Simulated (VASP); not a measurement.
Write the native input for VASP 6.6.1 that does the following.

| Property | Result |
| --- | --- |
| Task | single point |
| Functional | PBEsol |
| Potentials or basis | VASP PAW PBE potentials, release 64 (Sb_d_GW) |
| Cutoff | 400 eV |
| k mesh | 12 × 12 × 1 |
| Occupations | gaussian, width 0.03 eV |
| Spin | no spin polarisation |
| Dipole correction | yes |
| Further INCAR settings | ALGO = Normal; EDIFF = 1e-06; NBANDS = 22; NELMDL = -8 |

The structure of Sb lies in POSCAR:

```
Sb
1.0
    4.0418343924      0.0000000000      0.0000000000
   -2.0209171962      3.5003312617      0.0000000000
    0.0000000000      0.0000000000     27.1000000030
Sb
2
Direct
    0.3333333333      0.6666666667      0.2585835369
    0.6666666667      0.3333333333      0.3189072380
```

The input as run:

INCAR

```
SYSTEM = Sb
PREC     = Accurate       ! precision mode
ENCUT    = 400            ! plane-wave cutoff, eV
EDIFF    = 1E-6           ! SCF threshold, eV
ISMEAR   = 0              ! smearing method
SIGMA    = 0.03           ! smearing width, eV
LREAL    = .False.        ! projectors in reciprocal space
LASPH    = .True.         ! aspherical terms in the spheres
NELM     = 120            ! most SCF steps
ALGO     = Normal         ! electronic algorithm
ISIF     = 2              ! what is computed and relaxed
LWAVE    = .False.        ! write WAVECAR
LCHARG   = .True.         ! write CHGCAR
LDIPOL   = .True.       
IDIPOL   = 3            
DIPOL    = 0.5 0.5 0.289
GGA      = PS             ! functional
LELF     = .True.         ! ELF
LVHAR    = .True.       
LVACPOTAV= .True.       
NBANDS   = 22             ! bands
GGA_COMPAT= .False.      
NELMDL   = -8
```

KPOINTS

```
Automatic mesh
0
Gamma
  12 12 1
  0 0 0
```

Potentials or basis: VASP PAW PBE potentials, release 64 (Sb_d_GW).

Command:

```sh
$ cat potpaw_PBE.64/Sb_d_GW/POTCAR > POTCAR
$ mpirun -np 1 vasp_std > vasp.out
```

It gave:

| Item | Value |
| --- | --- |
| Band gap on the k mesh | 1.15 eV (least direct gap 1.68 eV) |

Caveat: spin-orbit coupling is left out, which moves the levels of the heavy elements.

It took 3.3 min on 1 thread of Intel(R) Xeon(R) Platinum 8488C (Sapphire Rapids) (shared host), peak memory 0.42 GiB.
